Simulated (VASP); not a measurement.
# RbSnI6 (P1) in VASP: further runs

RbSnI6 is run at these levels: PBE; tasks: single point.

Program: VASP 6.6.1. These are calculated values, not measurements. Logs are shortened: lines on timing, memory, paths and dates and some standing lists are left out, and cuts for length are marked.

## Step 1: The cell of the first run

The typed cell holds 8 atoms: a = 8.188 Å, b = 8.012 Å, c = 8.242 Å, α = 58.23°, β = 58.77°, γ = 59.42°.

## Step 2: Single point, PBE

Input file INCAR:

```
SYSTEM = RbSnI6
ALGO     = Normal         ! electronic algorithm
EDIFF    = 1E-6           ! SCF threshold, eV
ENCUT    = 400            ! plane-wave cutoff, eV
GGA      = PE             ! functional
GGA_COMPAT= .False.      
ISIF     = 2              ! what is computed and relaxed
ISMEAR   = -1             ! smearing method
LASPH    = .True.         ! aspherical terms in the spheres
LCHARG   = .False.        ! write CHGCAR
LREAL    = .False.        ! projectors in reciprocal space
LWAVE    = .False.        ! write WAVECAR
NBANDS   = 42             ! bands
NELM     = 120            ! most SCF steps
PREC     = Accurate       ! precision mode
SIGMA    = 0.05           ! smearing width, eV
```

Input file KPOINTS:

```
k-points
0
Gamma
  2 3 2
  0 0 0
```

Input file POSCAR:

```
RbSnI6
1.0
    0.0568230000      5.8598250000      5.7185080000
    5.7252470000      0.1728700000      5.6024610000
    5.8183490000      5.8368790000      0.0797690000
Sn Rb I
1 1 6
Direct
    0.0038017577      0.9892152955      0.0024634256
    0.7494075344      0.7492442162      0.7678862534
    0.7955867507      0.2345640613      0.2282565356
    0.2365308052      0.7575906127      0.2324316104
    0.2383059461      0.7680401504      0.7504362791
    0.7282846815      0.2702369503      0.7522376864
    0.2256974955      0.2403466361      0.7645502760
    0.7540925234      0.7398996183      0.2705451547
```

Potentials or basis: VASP PAW PBE potentials, release 64 (Sn_d, Rb_sv, I).

Launch:

```bash
cat potpaw_PBE.64/Sn_d/POTCAR potpaw_PBE.64/Rb_sv/POTCAR potpaw_PBE.64/I/POTCAR > POTCAR
mpirun -np 1 vasp_std > vasp.out
```

OUTCAR:

```text
SYSTEM = RbSnI6
   EDIFF = 1E-6
   ENCUT = 400
   GGA = PE
   ISIF = 2
   ISMEAR = -1
   LASPH = .True.
   LREAL = .False.
   NELM = 120
   PREC = Accurate

 ion  position               nearest neighbor table
   1  0.004  0.989  0.002-   7 2.66   4 2.67   3 2.72   5 2.72   8 2.81   6 3.03
   2  0.749  0.749  0.768-   3 3.87   4 3.95   7 3.96   6 4.00   5 4.01   6 4.02   3 4.07   7 4.09
                             8 4.12   8 4.12   4 4.13   5 4.19
   3  0.796  0.235  0.228-   1 2.72   2 3.87   2 4.07
   4  0.237  0.758  0.232-   1 2.67   2 3.95   2 4.13
   5  0.238  0.768  0.750-   1 2.72   2 4.01   2 4.19
   6  0.728  0.270  0.752-   1 3.03   2 4.00   2 4.02
   7  0.226  0.240  0.765-   1 2.66   2 3.96   2 4.09
   8  0.754  0.740  0.271-   1 2.81   2 4.12   2 4.12

  LATTYP: Found a triclinic cell.
 ALAT       =    13.7535598770
 B/A-ratio  =     0.5838717252
 C/A-ratio  =     0.5992548311
 COS(alpha) =     0.0033611276
 COS(beta)  =     0.2945054599
 COS(gamma) =     0.8649366385

  Lattice vectors:

 A1 = (  -5.5753220000,  11.3509640000,  -5.4066450000)
 A2 = (  -5.6684240000,   5.6869550000,   0.1160470000)
 A3 = (   5.8183490000,   5.8368790000,   0.0797690000)

Analysis of symmetry for initial positions (statically):
=====================================================================
 Subroutine PRICEL returns:
 Original cell was already a primitive cell.

 Routine SETGRP: Setting up the symmetry group for a
 triclinic supercell.

 Subroutine GETGRP returns: Found  1 space group operations
 (whereof  1 operations were pure point group operations)
 out of a pool of  2 trial point group operations.

The static configuration has the point symmetry C_1 .

Analysis of symmetry for dynamics (positions and initial velocities):
=====================================================================
 Subroutine PRICEL returns:
 Original cell was already a primitive cell.

 Routine SETGRP: Setting up the symmetry group for a
 triclinic supercell.

 Subroutine GETGRP returns: Found  1 space group operations
 (whereof  1 operations were pure point group operations)
 out of a pool of  2 trial point group operations.

The dynamic configuration has the point symmetry C_1 .

 Subroutine INISYM returns: Found  1 space group operations
 (whereof  1 operations are pure point group operations),
 and found     1 'primitive' translations

[... 90 lines left out ...]
   LREAL  =      F    real-space projection
   EDIFFG = 0.1E-04   stopping-criterion for IOM
   NSW    =      0    number of steps for IOM
   IBRION =     -1    ionic relax: 0-MD 1-quasi-New 2-CG
   NFREE  =      0    steps in history (QN), initial steepest desc. (CG)
   ISIF   =      2    stress and relaxation
   ISYM   =      2    0-nonsym 1-usesym 2-fastsym
   POTIM  = 0.5000    time-step for ionic-motion
   TEBEG  =    0.0;   TEEND  =   0.0 temperature during run
   PSTRESS=    0.0 pullay stress
   NELECT =      65.0000    total number of electrons
   NUPDOWN=      -1.0000    fix difference up-down
   EMIN   =  10.00;   EMAX   =-10.00  energy-range for DOS
   EFERMI =   0.00;   METHOD = LEGACY
   ISMEAR =    -1;   SIGMA  =   0.05  broadening in eV -4-tet -1-fermi 0-gaus
   EFERMI_NEDOS =   21; number of points for ismear=-14 and -15
   IALGO  =     38    algorithm
   IMIX   =      4    mixing-type and parameters
     AMIX     =   0.40;   BMIX     =  1.00
     AMIX_MAG =   1.60;   BMIX_MAG =  1.00
  volume/ion in A,a.u.               =      46.48       313.65
  Fermi-wavevector in a.u.,A,eV,Ry     =   0.915375  1.729808 11.400483  0.837912
  Thomas-Fermi vector in A             =   2.040110
   LORBIT       =      0    0 simple, 1 ext, 2 COOP (PROOUT), +10 PAW based schemes
   GGA     = PE    functional components
   LHFCALC =     F    Hartree Fock is set to
   AEXX    =    0.0000 exact exchange contribution
   IVDW    =     0    specifies the selected vdW correction
   LEPSILON=     F    determine dielectric tensor
   LRPA    =     F    only Hartree local field effects (RPA)
 non-spin polarized calculation
  energy-cutoff  :      400.00
  volume of cell :      371.83
 maximum number of plane-waves:      6780
 NGX is ok and might be reduce to    54
   NGX = 27   NGY = 27   NGZ = 27

 number of electron      65.0000006 magnetization

 Free energy of the ion-electron system (eV)
  ---------------------------------------------------
  ext. energy  EPLUGINS =         0.00000000
  ---------------------------------------------------
  free energy    TOTEN  =       -17.17108762 eV

  energy without entropy =      -17.11295729  energy(sigma->0) =      -17.14202245

 E-fermi :   1.3107     XC(G=0):  -7.3612

 val. band max:        1.2757957439   @ k =   0.5000   0.3333  -0.0000
 cond. band min:       1.3195953653   @ k =   0.0000   0.3333   0.5000
 fundamental gap:      0.0437996214
 Fermi energy:         1.3107353228

 k-point     1 :       0.0000    0.0000    0.0000
  band No.  band energies     occupation
      1     -24.7313      2.00000
      2     -20.2097      2.00000
      3     -20.2014      2.00000
      4     -20.1125      2.00000
      5     -20.1082      2.00000
      6     -20.1036      2.00000
[... 349 lines left out ...]
     41       7.4937      0.00000
     42       7.5862      0.00000

------------------------ aborting loop because EDIFF is reached ----------------------------------------

  FORCE on cell =-STRESS in cart. coord.  units (eV):
  Direction    XX          YY          ZZ          XY          YZ          ZX
  --------------------------------------------------------------------------------------
  -------------------------------------------------------------------------------------
  Total        8.0567782      5.5387229      7.8624297     -0.2647996     -0.2422729     -0.2210943
  in kB       34.7161589     23.8660145     33.8787231     -1.1410050     -1.0439390     -0.9526817
  external PRESSURE =      30.8202988 kB  Pullay stress =       0.0000000 kB

 VOLUME and BASIS-vectors are now :
 -----------------------------------------------------------------------------
  energy-cutoff  :      400.00
  volume of cell :      371.83
      direct lattice vectors                 reciprocal lattice vectors
     0.056823000  5.859825000  5.718508000    -0.087909545  0.086439179  0.087169035
     5.725247000  0.172870000  5.602461000     0.088511196 -0.089471148  0.090802671
     5.818349000  5.836879000  0.079769000     0.085633713  0.087195300 -0.090201004

 POSITION                                       TOTAL-FORCE (eV/Angst)
 -----------------------------------------------------------------------------------
      5.67805      0.20766      5.56398        -0.135931     -1.354498     -1.095498
      8.80002      9.00298      8.54436         0.002613     -0.050961      0.025011
      2.71622      6.03485      5.88191         1.566245     -0.170666     -0.217291
      5.70320      2.87367      5.61552        -0.200627      1.900142     -0.062182
      8.77706      5.90941      5.72553        -1.024999     -0.146729     -0.136560
      5.96534      8.70506      5.73870        -0.019669      0.175933     -0.112163
      5.83729      5.82668      2.69817        -0.158925     -0.184832      2.077646
      5.85308      6.12590      8.47912        -0.028707     -0.168389     -0.478963
 -----------------------------------------------------------------------------------
    total drift:                                0.000231      0.000313     -0.000136

  FREE ENERGIE OF THE ION-ELECTRON SYSTEM (eV)
  ---------------------------------------------------
  free  energy   TOTEN  =       -17.1710876204 eV

  energy  without entropy=      -17.1129572876  energy(sigma->0) =      -17.14202245
```

OSZICAR:

```text
N       E                     dE             d eps       ncg     rms          rms(c)
DAV:   1     0.457758195290E+03    0.45776E+03   -0.22230E+04   688   0.109E+03
DAV:   2     0.337065329979E+02   -0.42405E+03   -0.40958E+03   814   0.247E+02
DAV:   3    -0.153556230410E+02   -0.49062E+02   -0.48466E+02   854   0.100E+02
DAV:   4    -0.174004700351E+02   -0.20448E+01   -0.20357E+01   944   0.239E+01
DAV:   5    -0.174869653457E+02   -0.86495E-01   -0.86471E-01  1072   0.364E+00    0.907E+00
DAV:   6    -0.172120607550E+02    0.27490E+00   -0.40036E-01   926   0.540E+00    0.602E+00
DAV:   7    -0.171745884870E+02    0.37472E-01   -0.36819E-01   880   0.312E+00    0.107E+00
DAV:   8    -0.171708063935E+02    0.37821E-02   -0.36064E-02   888   0.122E+00    0.669E-01
DAV:   9    -0.171706087107E+02    0.19768E-03   -0.67423E-03   848   0.460E-01    0.342E-01
DAV:  10    -0.171709954512E+02   -0.38674E-03   -0.14573E-03   832   0.157E-01    0.674E-02
DAV:  11    -0.171710361976E+02   -0.40746E-04   -0.13310E-04   856   0.567E-02    0.450E-02
DAV:  12    -0.171710741108E+02   -0.37913E-04   -0.58287E-05   782   0.329E-02    0.139E-02
DAV:  13    -0.171710873341E+02   -0.13223E-04   -0.33925E-05   776   0.244E-02    0.860E-03
DAV:  14    -0.171710876204E+02   -0.28625E-06   -0.26536E-06   704   0.634E-03
   1 F= -.17171088E+02 E0= -.17142022E+02  d E =-.581303E-01
```

Wall time 4 min (1 thread of Intel Xeon 8481C, shared host); peak memory 0.41 GiB.

Results:

| Quantity | Value |
| --- | --- |
| Free energy | -17.1711 eV |
| Pressure | 3.1 GPa |
| Largest force | 2.092 eV/Å |
| Band gap on the k mesh | zero (an odd number of electrons rules out a gap without spin polarisation) |

Forces in eV/Å, atoms in the order of the input:
```
Sn  -0.136 -1.354 -1.095
Rb   0.003 -0.051  0.025
I    1.566 -0.171 -0.217
I   -0.201  1.900 -0.062
I   -1.025 -0.147 -0.137
I   -0.020  0.176 -0.112
I   -0.159 -0.185  2.078
I   -0.029 -0.168 -0.479
```

Stress tensor (GPa, compression positive):
```
 3.47 -0.11 -0.10
-0.11  2.39 -0.10
-0.10 -0.10  3.39
```

Caveat: the k points lie up to 0.47 Å⁻¹ apart, too coarse for converged energies and pressures of a metal; spin-orbit coupling is left out, which moves the levels of the heavy elements; an odd number of electrons without spin polarisation forces a metal; a magnetic or distorted state may lie lower.

## Step 3: Single point, PBE

Input file INCAR:

```
PREC     = Accurate       # precision mode
ENCUT    = 400            # plane-wave cutoff, eV
EDIFF    = 1E-6           # SCF threshold, eV
ISMEAR   = -1             # smearing method
SIGMA    = 0.05           # smearing width, eV
LREAL    = False          # projectors in reciprocal space
LASPH    = True           # aspherical terms in the spheres
NELM     = 120            # most SCF steps
ALGO     = Normal         # electronic algorithm
ISIF     = 2              # what is computed and relaxed
LWAVE    = False          # write WAVECAR
LCHARG   = False          # write CHGCAR
GGA      = PE             # functional
NBANDS   = 42             # bands
GGA_COMPAT= False
```

Input file KPOINTS:

```
regular mesh
0
Gamma
  2 3 2
```

Input file POSCAR:

```
RbSnI6
1.0
    0.0568230000      5.8598250000      5.7185080000
    5.7252470000      0.1728700000      5.6024610000
    5.8183490000      5.8368790000      0.0797690000
Sn Rb I
1 1 6
Direct
    0.0001041892      0.9882524077      0.0034176271
    0.7441980343      0.7515471246      0.7721687913
    0.7939819352      0.2381108452      0.2323487578
    0.2378769034      0.7544426566      0.2339939671
    0.2414994776      0.7672687464      0.7434100613
    0.7310085187      0.2640265903      0.7566255409
    0.2316982878      0.2441142921      0.7576337531
    0.7515919197      0.7425215958      0.2713123179
```

Potentials or basis: VASP PAW PBE potentials, release 64 (Sn_d, Rb_sv, I).

Launch:

```bash
cat potpaw_PBE.64/Sn_d/POTCAR potpaw_PBE.64/Rb_sv/POTCAR potpaw_PBE.64/I/POTCAR > POTCAR
mpirun -np 1 vasp_std > vasp.out
```

Wall time 3.7 min (1 thread of Intel Xeon 8481C, shared host); peak memory 0.42 GiB.

Results (log left out):

- Free energy: -17.4333 eV
- Pressure: 2.4 GPa
- Largest force: 1.494 eV/Å
- Band gap on the k mesh: zero (an odd number of electrons rules out a gap without spin polarisation)

Forces on the atoms (eV/Å):
```
Sn  -0.087 -1.073 -0.358
Rb  -0.020 -0.044  0.028
I    1.083 -0.148 -0.155
I   -0.193  1.481 -0.026
I   -0.638 -0.091 -0.134
I    0.015  0.132 -0.080
I   -0.121 -0.129  1.265
I   -0.038 -0.128 -0.540
```

Stress tensor (GPa, compression positive):
```
 2.56 -0.13 -0.07
-0.13  2.06 -0.08
-0.07 -0.08  2.65
```

Levels at points of the mesh, in eV from the Fermi level:
| k point | band 30 | band 31 | band 32 | band 33 | band 34 | band 35 | band 36 | band 37 |
| --- | --- | --- | --- | --- | --- | --- | --- | --- |
| (0.00, 0.00, 0.00) | -0.37 | 0.05 | 0.11 | 0.13 | 0.44 | 3.90 | 4.12 | 4.32 |
| (0.50, 0.00, 0.00) | -0.41 | -0.29 | -0.19 | -0.08 | 1.34 | 3.66 | 5.00 | 5.32 |
| (0.00, 0.00, 0.50) | -0.41 | -0.27 | -0.20 | -0.13 | 1.47 | 3.67 | 4.98 | 5.29 |
| (0.50, 0.00, 0.50) | -0.69 | -0.66 | -0.54 | 0.10 | 1.75 | 4.70 | 4.85 | 4.95 |

Caveat: the k points lie up to 0.47 Å⁻¹ apart, too coarse for converged energies and pressures of a metal; spin-orbit coupling is left out, which moves the levels of the heavy elements; an odd number of electrons without spin polarisation forces a metal; a magnetic or distorted state may lie lower.

## Step 4: Single point, PBE

Input file INCAR:

```
SYSTEM = RbSnI6
PREC = Accurate
ENCUT = 400
EDIFF = 1E-6
ISMEAR = -1
SIGMA = 0.05
LREAL = .FALSE.
LASPH = .TRUE.
NELM = 120
ALGO = Normal
ISIF = 2
LWAVE = .FALSE.
LCHARG = .TRUE.
GGA = PE
LELF = .TRUE.
LVHAR = .TRUE.
NBANDS = 42
GGA_COMPAT = .FALSE.
```

Input file KPOINTS:

```
Automatic mesh
0
G
  2 3 2
  0 0 0
```

Input file POSCAR:

```
RbSnI6
1.0
    0.0568230000      5.8598250000      5.7185080000
    5.7252470000      0.1728700000      5.6024610000
    5.8183490000      5.8368790000      0.0797690000
Sn Rb I
1 1 6
Direct
   -0.0044850524      0.9872609722      0.0046348087
    0.7404831050      0.7526750805      0.7759236825
    0.7915185623      0.2411009227      0.2373134040
    0.2405785240      0.7498510602      0.2370277331
    0.2440074098      0.7672598537      0.7368309449
    0.7329274251      0.2595277701      0.7611283335
    0.2391050332      0.2469921630      0.7492508948
    0.7476379647      0.7430977057      0.2753375670
```

Launch:

```bash
cat potpaw_PBE.64/Sn_d/POTCAR potpaw_PBE.64/Rb_sv/POTCAR potpaw_PBE.64/I/POTCAR > POTCAR
mpirun -np 1 vasp_std > vasp.out
```

It took 4.2 min on 1 thread of Intel Xeon 8481C, shared host; peak memory 0.41 GiB.

The run converged. Its results:

```
Free energy            : -17.6181 eV
Pressure               : 1.8 GPa
Largest force          : 0.966 eV/Å
Band gap on the k mesh : zero (an odd number of electrons rules out a gap without spin polarisation)
```

Forces in eV/Å, atoms in the order of the input:
```
Sn  -0.026 -0.642  0.181
Rb  -0.037 -0.037  0.030
I    0.649 -0.121 -0.098
I   -0.180  0.949  0.000
I   -0.339 -0.048 -0.154
I    0.052  0.065 -0.066
I   -0.066 -0.078  0.626
I   -0.053 -0.088 -0.519
```

Stress tensor (GPa, compression positive):
```
 1.78 -0.15 -0.03
-0.15  1.63 -0.06
-0.03 -0.06  1.97
```

Levels at points of the mesh, in eV from the Fermi level:
```tsv
k point	band 30	band 31	band 32	band 33	band 34	band 35	band 36	band 37
(0.00, 0.00, 0.00)	-0.38	0.02	0.13	0.13	0.33	3.91	4.10	4.16
(0.50, 0.00, 0.00)	-0.35	-0.27	-0.18	-0.10	1.23	3.59	5.01	5.17
(0.00, 0.00, 0.50)	-0.38	-0.27	-0.18	-0.13	1.38	3.61	5.02	5.20
(0.50, 0.00, 0.50)	-0.69	-0.60	-0.48	0.12	1.64	4.57	4.78	4.88
```

Caveat: the k points lie up to 0.47 Å⁻¹ apart, too coarse for converged energies and pressures of a metal; spin-orbit coupling is left out, which moves the levels of the heavy elements; an odd number of electrons without spin polarisation forces a metal; a magnetic or distorted state may lie lower.

## Step 5: Summary

```csv
cell,gap on the mesh (eV),pressure (GPa),largest force (eV/Å)
"as given, atomic positions A",none,3.1,2.09
"as given, atomic positions B",none,2.4,1.49
"as given, atomic positions C",none,1.8,0.97
```

Alike in all rows: task single point; level PBE; potentials or basis VASP PAW PBE potentials, release 64 (Sn_d, Rb_sv, I); no spin polarisation; k mesh 2 × 3 × 2; cutoff (eV) 400; smearing fermi-dirac 0.05 eV.

Caveats: all runs use coarse meshes; spin-orbit coupling is left out, which moves the levels of the heavy elements; an odd number of electrons without spin polarisation forces a metal; a magnetic or distorted state may lie lower.

Total energies depend on the potentials used, so only differences within one code and one set of settings carry meaning.

The gap in the log of VASP goes by the Fermi energy; the results here count the filled bands.